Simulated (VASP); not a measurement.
# Mg23ZnO24 (a cell with a defect) in VASP: a series of runs, part 2 of 2

VASP 6.6.1. Earlier steps stand in the parts before.

### 3 Single point, PBE, collinear spin

INCAR reads:

```
SYSTEM = Mg23ZnO24
ALGO = Normal ; EDIFF = 1E-7
ENCUT = 520 ; GGA = PE
ISIF = 2 ; ISMEAR = 0
ISPIN = 2 ; LASPH = .True.
LCHARG = .False. ; LORBIT = 11
LREAL = Auto ; LUSENCCL = .False.
LWAVE = .False. ; MAGMOM = 0.5 0 0 0 0 0 0 0 0 0 0 0 0 0 0 0 0 0 0 0 0 0 0 0 0.5 0 0 0 0 0 0 0 0 0 0 0 0 0.5 0 0.5 0 0 0 0 0 0 0.5 0
NBANDS = 135 ; NELM = 150
PREC = Accurate ; SIGMA = 0.05
```

KPOINTS reads:

```
k-points
0
Gamma
  2 2 2
  0 0 0
```

POSCAR reads:

```
Mg23ZnO24
1.0
   -4.9616800000      2.8646280000     -4.9828820000
    4.9616800000     -2.8646280000     -4.9828820000
   -4.9616800000     -8.5938830000      4.9828810000
Zn Mg O
1 23 24
Direct
    0.9972597272      0.8294471883      0.8334192437
    0.5021782924      0.3346108314      0.8333889862
    0.1662571004      0.4982844880      0.6674007870
    0.6652266149      0.9977716366      0.6658496836
    0.3321275846      0.1652975021      0.4999579315
    0.8311489964      0.6655426329      0.4999287262
    0.4983454294      0.8318679460      0.3328643159
    0.9987248119      0.3322366944      0.3336360751
    0.6654475853      0.4984964086      0.1666766698
    0.1647950479      0.9988929358      0.1666276489
    0.8328290306      0.1651785022      0.0007166103
    0.3319389909      0.6640045732     -0.0007734761
    0.5825253828      0.7501810413      0.8332032164
    0.0835181678      0.2470002338      0.8331833402
    0.7493957028      0.4145363623      0.6659228123
    0.2493642688      0.9170988183      0.6678571341
    0.9154914574      0.0819224275      0.4998248636
    0.4150814706      0.5819208917      0.5000574597
    0.0822075275      0.7488320989      0.3337558687
    0.5818898951      0.2483798027      0.3330663048
    0.2490469079      0.4152217205      0.1668113214
    0.7485633887      0.9151841280      0.1664812800
    0.4150733262      0.0825309421     -0.0012938248
    0.9168157023      0.5818393021      0.0007524527
    0.7942959175      0.6268144153      0.8333368645
    0.3026884773      0.1357341309      0.8332932048
    0.9661843417      0.2982215279      0.6669117849
    0.4652746606      0.7990650661      0.6665016380
    0.1322257417      0.9654304043      0.5003932625
    0.6318746723      0.4651879247      0.4998545536
    0.2987052110      0.6319103961      0.3333166238
    0.7986325170      0.1318785392      0.3332177474
    0.4652172527      0.2981052929      0.1662947852
    0.9656386884      0.7986749573      0.1668100168
    0.6322408334      0.9657962205     -0.0000065064
    0.1324200200      0.4643412112     -0.0003444956
    0.3833454909      0.5498906394      0.8333284656
    0.8813605013      0.0490551620      0.8332266121
    0.5496054259      0.2149289193      0.6660612008
    0.0491748954      0.7145839924      0.6657564017
    0.7151539915      0.8819553017      0.4994693482
    0.2154017720      0.3820628208      0.5003024257
    0.8819040182      0.5488585285      0.3336618990
    0.3816870691      0.0485174236      0.3330106283
    0.0490873633      0.2156946803      0.1671226764
    0.5484249722      0.7150940899      0.1661957010
    0.2168418432      0.8821157306      0.0007673649
    0.7168300399      0.3820565587      0.0006200007
```

Potentials or basis: VASP PAW PBE potentials, release 64 (Zn, Mg, O).

Launch:

```sh
cat potpaw_PBE.64/Zn/POTCAR potpaw_PBE.64/Mg/POTCAR potpaw_PBE.64/O/POTCAR > POTCAR
mpirun -np 1 vasp_std > vasp.out
```

It took 6.3 min on 1 × NVIDIA H100 80GB with 1 thread of AMD EPYC 7R13 (Zen 3), shared host; peak memory 2.1 GiB.

It converged, with:

```yaml
Free_energy: -279.4374 eV
Pressure: 3.1 GPa
Largest_force: 0.098 eV/Å
Band_gap_on_the_k_mesh: 3.27 eV
Net_moment: 0.00 μB per cell
Valence_electrons_inside_the_program's_atomic_spheres: Zn 10.83; Mg 0.44, 0.43 (each value once); O 5.07, 5.10, 5.09 (each value once)
```

Forces on the atoms (eV/Å):
```
Zn   0.019  0.003  0.011
Mg   0.005  0.007  0.000
Mg  -0.001 -0.013  0.005
Mg   0.002 -0.005  0.004
Mg  -0.016 -0.006  0.002
Mg  -0.006 -0.014 -0.003
Mg  -0.005 -0.002  0.000
Mg   0.003  0.000  0.002
Mg   0.002  0.010  0.001
Mg   0.006  0.002  0.001
Mg   0.007  0.002  0.001
Mg   0.007  0.016 -0.010
Mg  -0.004 -0.007  0.010
Mg  -0.006 -0.004 -0.002
Mg  -0.006  0.003 -0.004
Mg  -0.002 -0.004  0.011
Mg  -0.005 -0.006 -0.003
Mg  -0.006 -0.005 -0.004
Mg   0.007  0.007  0.002
Mg   0.009  0.001 -0.001
Mg   0.009  0.007 -0.006
Mg   0.006  0.007  0.006
Mg   0.003  0.000  0.014
Mg   0.000  0.003 -0.001
O    0.000 -0.001  0.062
O   -0.003  0.000  0.002
O    0.001  0.009  0.004
O    0.010  0.010  0.008
O    0.005  0.008 -0.006
O    0.011  0.006 -0.004
O    0.004 -0.001 -0.002
O   -0.002  0.000 -0.004
O    0.001 -0.007 -0.009
O    0.001 -0.014  0.002
O   -0.003 -0.014  0.005
O   -0.011 -0.006 -0.002
O    0.002 -0.001  0.008
O    0.059 -0.036 -0.030
O    0.004  0.016 -0.001
O    0.005  0.085 -0.026
O    0.004  0.011 -0.007
O    0.007  0.009  0.002
O   -0.004  0.006 -0.008
O   -0.003 -0.001 -0.002
O   -0.006 -0.011 -0.001
O   -0.014 -0.010  0.008
O   -0.080 -0.050 -0.028
O   -0.014 -0.010 -0.007
```

Stress tensor (GPa, compression positive):
```
2.88 0.00 0.01
0.00 2.87 0.00
0.01 0.00 3.45
```

Levels at points of the mesh, in eV from the valence-band top:
Spin up:
| k point | band 99 | band 100 | band 101 | band 102 | band 103 | band 104 |
| --- | --- | --- | --- | --- | --- | --- |
| (0.00, 0.00, 0.00) | -0.33 | -0.31 | 0.00 | 3.27 | 5.78 | 5.93 |
| (0.50, 0.00, 0.00) | -0.33 | -0.31 | -0.13 | 4.71 | 4.89 | 5.69 |
| (0.00, 0.50, 0.50) | -0.33 | -0.32 | -0.13 | 4.72 | 4.89 | 5.69 |
| (0.00, 0.50, 0.00) | -0.33 | -0.32 | -0.13 | 4.72 | 4.89 | 5.69 |
| (0.50, 0.00, 0.50) | -0.33 | -0.31 | -0.13 | 4.71 | 4.89 | 5.69 |
| (0.50, 0.50, 0.00) | -0.33 | -0.32 | -0.14 | 5.24 | 5.44 | 6.03 |
| (0.00, 0.00, 0.50) | -0.32 | -0.18 | -0.03 | 4.09 | 4.25 | 6.56 |
| (0.50, 0.50, 0.50) | -0.36 | -0.35 | -0.15 | 5.45 | 5.86 | 5.93 |
Spin down:
| k point | band 97 | band 98 | band 99 | band 100 | band 101 | band 102 | band 103 | band 104 | band 105 | band 106 |
| --- | --- | --- | --- | --- | --- | --- | --- | --- | --- | --- |
| (0.00, 0.00, 0.00) | -0.42 | -0.34 | -0.33 | -0.31 | 0.00 | 3.27 | 5.78 | 5.93 | 6.78 | 6.98 |
| (0.50, 0.00, 0.00) | -0.46 | -0.44 | -0.33 | -0.31 | -0.13 | 4.71 | 4.89 | 5.69 | 5.81 | 6.75 |
| (0.00, 0.50, 0.50) | -0.48 | -0.44 | -0.33 | -0.32 | -0.13 | 4.72 | 4.89 | 5.69 | 5.79 | 6.78 |
| (0.00, 0.50, 0.00) | -0.48 | -0.44 | -0.33 | -0.32 | -0.13 | 4.72 | 4.89 | 5.69 | 5.79 | 6.78 |
| (0.50, 0.00, 0.50) | -0.46 | -0.44 | -0.33 | -0.31 | -0.13 | 4.71 | 4.89 | 5.69 | 5.80 | 6.75 |
| (0.50, 0.50, 0.00) | -0.43 | -0.39 | -0.33 | -0.32 | -0.14 | 5.24 | 5.44 | 6.03 | 6.26 | 6.26 |
| (0.00, 0.00, 0.50) | -0.49 | -0.48 | -0.32 | -0.18 | -0.03 | 4.09 | 4.25 | 6.56 | 6.75 | 6.78 |
| (0.50, 0.50, 0.50) | -0.42 | -0.41 | -0.36 | -0.35 | -0.15 | 5.45 | 5.86 | 5.93 | 5.94 | 5.95 |

Caveat: the k points lie up to 0.45 Å⁻¹ apart.

### 4 Single point, PBE, collinear spin

INCAR reads:

```
PREC = Accurate
ENCUT = 520
EDIFF = 1E-6
ISMEAR = 0
SIGMA = 0.05
LREAL = Auto
LASPH = True
NELM = 150
ALGO = Normal
ISIF = 2
LWAVE = False
LCHARG = False
ISPIN = 2
MAGMOM = 0.2 0 0 0 0 0 0 0 0 0 0 0 0 0 0 0 0 0 0 0 0 0 0 0 0.2 0 0 0 0 0 0 0 0 0 0 0 0 0.2 0 0.2 0 0 0 0 0 0 0.2 0
LORBIT = 11
GGA = PE
NBANDS = 135
LUSENCCL = False
```

KPOINTS reads:

```
regular mesh
0
Gamma
  2 2 2
```

POSCAR is that of step 3.

Launch:

```sh
cat potpaw_PBE.64/Zn/POTCAR potpaw_PBE.64/Mg/POTCAR potpaw_PBE.64/O/POTCAR > POTCAR
mpirun -np 1 vasp_std > vasp.out
```

Run time: 7.3 min. Hardware: 1 × NVIDIA H100 80GB with 1 thread of AMD EPYC 7R13 (Zen 3), shared host; peak memory 2.1 GiB.

The run converged. Its results:

```yaml
Free_energy: -279.4374 eV
Pressure: 3.1 GPa
Largest_force: 0.098 eV/Å
Band_gap_on_the_k_mesh: 3.27 eV
Net_moment: 0.00 μB per cell
Valence_electrons_inside_the_program's_atomic_spheres: Zn 10.83; Mg 0.44, 0.43 (each value once); O 5.07, 5.10, 5.09 (each value once)
```

Forces on the atoms (eV/Å):
```
Zn   0.019  0.003  0.011
Mg   0.005  0.007  0.000
Mg  -0.001 -0.013  0.005
Mg   0.002 -0.005  0.004
Mg  -0.016 -0.006  0.002
Mg  -0.006 -0.014 -0.003
Mg  -0.005 -0.002  0.000
Mg   0.003  0.000  0.002
Mg   0.002  0.010  0.001
Mg   0.007  0.002  0.001
Mg   0.007  0.002  0.001
Mg   0.007  0.016 -0.010
Mg  -0.003 -0.007  0.009
Mg  -0.006 -0.004 -0.002
Mg  -0.006  0.003 -0.004
Mg  -0.002 -0.004  0.011
Mg  -0.005 -0.006 -0.003
Mg  -0.006 -0.005 -0.004
Mg   0.007  0.007  0.002
Mg   0.009  0.001 -0.001
Mg   0.009  0.007 -0.006
Mg   0.006  0.007  0.006
Mg   0.003  0.000  0.014
Mg  -0.001  0.003 -0.001
O    0.000 -0.001  0.063
O   -0.003  0.000  0.002
O    0.001  0.010  0.004
O    0.011  0.010  0.008
O    0.005  0.008 -0.006
O    0.012  0.006 -0.004
O    0.004 -0.001 -0.002
O   -0.002  0.000 -0.004
O    0.001 -0.007 -0.009
O    0.001 -0.015  0.002
O   -0.003 -0.014  0.005
O   -0.011 -0.006 -0.002
O    0.002 -0.001  0.008
O    0.059 -0.036 -0.030
O    0.004  0.016 -0.001
O    0.005  0.085 -0.026
O    0.004  0.011 -0.007
O    0.007  0.009  0.002
O   -0.004  0.006 -0.008
O   -0.003 -0.001 -0.002
O   -0.007 -0.011 -0.001
O   -0.014 -0.010  0.008
O   -0.080 -0.051 -0.027
O   -0.014 -0.010 -0.007
```

Stress tensor (GPa, compression positive):
```
2.87 0.00 0.01
0.00 2.86 0.00
0.01 0.00 3.44
```

Levels at points of the mesh, in eV from the valence-band top:
Spin up:
```
           k point  band 97  band 98  band 99  band 100  band 101  band 102  band 103  band 104  band 105  band 106
(0.00, 0.00, 0.00)    -0.42    -0.34    -0.33     -0.31      0.00      3.27      5.78      5.93      6.78      6.98
(0.50, 0.00, 0.00)    -0.46    -0.45    -0.33     -0.31     -0.13      4.71      4.89      5.69      5.80      6.75
(0.00, 0.50, 0.50)    -0.48    -0.44    -0.32     -0.32     -0.13      4.72      4.89      5.69      5.79      6.78
(0.00, 0.50, 0.00)    -0.48    -0.44    -0.32     -0.32     -0.13      4.72      4.89      5.69      5.79      6.78
(0.50, 0.00, 0.50)    -0.46    -0.45    -0.33     -0.31     -0.13      4.71      4.89      5.69      5.80      6.75
(0.50, 0.50, 0.00)    -0.43    -0.39    -0.33     -0.32     -0.14      5.24      5.44      6.03      6.26      6.26
(0.00, 0.00, 0.50)    -0.49    -0.48    -0.32     -0.18     -0.03      4.09      4.25      6.56      6.75      6.78
(0.50, 0.50, 0.50)    -0.42    -0.41    -0.36     -0.35     -0.15      5.45      5.86      5.93      5.94      5.95
```
Spin down:
| k point | band 99 | band 100 | band 101 | band 102 | band 103 | band 104 |
| --- | --- | --- | --- | --- | --- | --- |
| (0.00, 0.00, 0.00) | -0.33 | -0.31 | 0.00 | 3.27 | 5.78 | 5.93 |
| (0.50, 0.00, 0.00) | -0.33 | -0.31 | -0.13 | 4.71 | 4.89 | 5.69 |
| (0.00, 0.50, 0.50) | -0.32 | -0.32 | -0.13 | 4.72 | 4.89 | 5.69 |
| (0.00, 0.50, 0.00) | -0.32 | -0.32 | -0.13 | 4.72 | 4.89 | 5.69 |
| (0.50, 0.00, 0.50) | -0.33 | -0.31 | -0.13 | 4.71 | 4.89 | 5.69 |
| (0.50, 0.50, 0.00) | -0.33 | -0.32 | -0.14 | 5.24 | 5.44 | 6.03 |
| (0.00, 0.00, 0.50) | -0.32 | -0.18 | -0.03 | 4.09 | 4.25 | 6.56 |
| (0.50, 0.50, 0.50) | -0.36 | -0.35 | -0.15 | 5.45 | 5.86 | 5.93 |

Caveat: the k points lie up to 0.45 Å⁻¹ apart.

### 5 Single point, PBE, collinear spin

INCAR, as its differences from that of step 4:

```diff
@@ -2,3 +2,3 @@
 ENCUT = 520
-EDIFF = 1E-6
+EDIFF = 1E-7
 ISMEAR = 0
@@ -16,2 +16,3 @@
 GGA = PE
+NELECT = 203.0
 NBANDS = 135
```

KPOINTS is that of step 4.

POSCAR is that of step 4.

Launch:

```sh
cat potpaw_PBE.64/Zn/POTCAR potpaw_PBE.64/Mg/POTCAR potpaw_PBE.64/O/POTCAR > POTCAR
mpirun -np 1 vasp_std > vasp.out
```

Run time: 7.6 min. Hardware: 1 × NVIDIA H100 80GB with 1 thread of AMD EPYC 7R13 (Zen 3), shared host; peak memory 2.1 GiB.

Results (log left out):

```yaml
Free_energy: -274.1744 eV
Largest_force: 0.302 eV/Å
Net_moment: 0.00 μB per cell
Valence_electrons_inside_the_program's_atomic_spheres: Zn 10.85; Mg 0.44; O 5.08, 5.10, 5.07 (each value once)
```

Forces on the atoms (eV/Å):
```
Zn   0.024  0.000  0.029
Mg  -0.009  0.015 -0.033
Mg   0.050 -0.056 -0.002
Mg  -0.067 -0.018 -0.006
Mg  -0.019  0.002 -0.005
Mg  -0.059 -0.056 -0.008
Mg   0.001  0.011 -0.005
Mg  -0.005 -0.011 -0.004
Mg  -0.007  0.008 -0.006
Mg   0.017  0.070 -0.005
Mg  -0.016  0.068 -0.009
Mg   0.070 -0.007 -0.016
Mg  -0.029  0.008 -0.035
Mg  -0.006 -0.004  0.061
Mg  -0.017 -0.044 -0.053
Mg  -0.005 -0.022  0.079
Mg  -0.011 -0.023  0.005
Mg  -0.009 -0.025 -0.009
Mg   0.011 -0.001  0.004
Mg   0.018  0.001  0.001
Mg   0.021  0.022  0.002
Mg   0.022  0.019  0.001
Mg   0.018  0.012  0.082
Mg   0.035  0.036 -0.050
O   -0.006  0.002  0.278
O   -0.007  0.003 -0.095
O   -0.018  0.052  0.001
O    0.029  0.018  0.007
O    0.012  0.012 -0.039
O    0.028  0.038  0.029
O   -0.004  0.000 -0.001
O   -0.008  0.007 -0.003
O   -0.001 -0.016 -0.042
O   -0.017 -0.045  0.035
O   -0.002 -0.034  0.005
O   -0.057 -0.010 -0.004
O   -0.022  0.013  0.025
O    0.248 -0.145 -0.085
O    0.043  0.032  0.026
O    0.006  0.280 -0.085
O    0.055  0.032 -0.011
O   -0.017  0.026  0.006
O    0.020  0.032 -0.006
O   -0.014 -0.035  0.001
O    0.000 -0.066 -0.005
O   -0.041  0.003  0.012
O   -0.249 -0.149 -0.088
O   -0.008 -0.052  0.021
```

Levels at points of the mesh, in eV from the Fermi level:
Spin up:
| k point | band 97 | band 98 | band 99 | band 100 | band 101 | band 102 | band 103 | band 104 | band 105 | band 106 |
| --- | --- | --- | --- | --- | --- | --- | --- | --- | --- | --- |
| (0.00, 0.00, 0.00) | -5.08 | -4.98 | -4.94 | -4.92 | -4.62 | -1.45 | 1.09 | 1.22 | 2.08 | 2.28 |
| (0.50, 0.00, 0.00) | -5.11 | -5.11 | -4.94 | -4.91 | -4.73 | 0.02 | 0.17 | 0.98 | 1.09 | 2.04 |
| (0.00, 0.50, 0.50) | -5.15 | -5.11 | -4.93 | -4.92 | -4.73 | 0.02 | 0.17 | 0.98 | 1.07 | 2.07 |
| (0.00, 0.50, 0.00) | -5.15 | -5.11 | -4.93 | -4.92 | -4.73 | 0.02 | 0.17 | 0.98 | 1.07 | 2.07 |
| (0.50, 0.00, 0.50) | -5.11 | -5.11 | -4.94 | -4.91 | -4.73 | 0.02 | 0.17 | 0.98 | 1.09 | 2.04 |
| (0.50, 0.50, 0.00) | -5.10 | -5.02 | -4.96 | -4.91 | -4.74 | 0.56 | 0.72 | 1.34 | 1.53 | 1.55 |
| (0.00, 0.00, 0.50) | -5.13 | -5.08 | -4.92 | -4.86 | -4.64 | -0.60 | -0.48 | 1.86 | 2.04 | 2.06 |
| (0.50, 0.50, 0.50) | -5.10 | -5.06 | -4.96 | -4.94 | -4.75 | 0.79 | 1.14 | 1.21 | 1.22 | 1.22 |
Spin down:
| k point | band 98 | band 99 | band 100 | band 101 | band 102 | band 103 | band 104 | band 105 |
| --- | --- | --- | --- | --- | --- | --- | --- | --- |
| (0.00, 0.00, 0.00) | -4.98 | -4.94 | -4.92 | -4.62 | -1.45 | 1.09 | 1.22 | 2.08 |
| (0.50, 0.00, 0.00) | -5.11 | -4.94 | -4.91 | -4.73 | 0.02 | 0.17 | 0.98 | 1.09 |
| (0.00, 0.50, 0.50) | -5.11 | -4.93 | -4.92 | -4.73 | 0.03 | 0.17 | 0.98 | 1.07 |
| (0.00, 0.50, 0.00) | -5.11 | -4.93 | -4.92 | -4.73 | 0.03 | 0.17 | 0.98 | 1.07 |
| (0.50, 0.00, 0.50) | -5.11 | -4.94 | -4.91 | -4.73 | 0.02 | 0.17 | 0.98 | 1.09 |
| (0.50, 0.50, 0.00) | -5.02 | -4.96 | -4.91 | -4.74 | 0.56 | 0.72 | 1.34 | 1.53 |
| (0.00, 0.00, 0.50) | -5.08 | -4.92 | -4.86 | -4.64 | -0.60 | -0.48 | 1.86 | 2.04 |
| (0.50, 0.50, 0.50) | -5.06 | -4.96 | -4.94 | -4.75 | 0.79 | 1.14 | 1.21 | 1.22 |

Caveat: the k points lie up to 0.45 Å⁻¹ apart; the cell carries a net charge on a neutralising background, which shifts energy and pressure; the cell is charged against a uniform background, so pressure and absolute levels hang on convention.
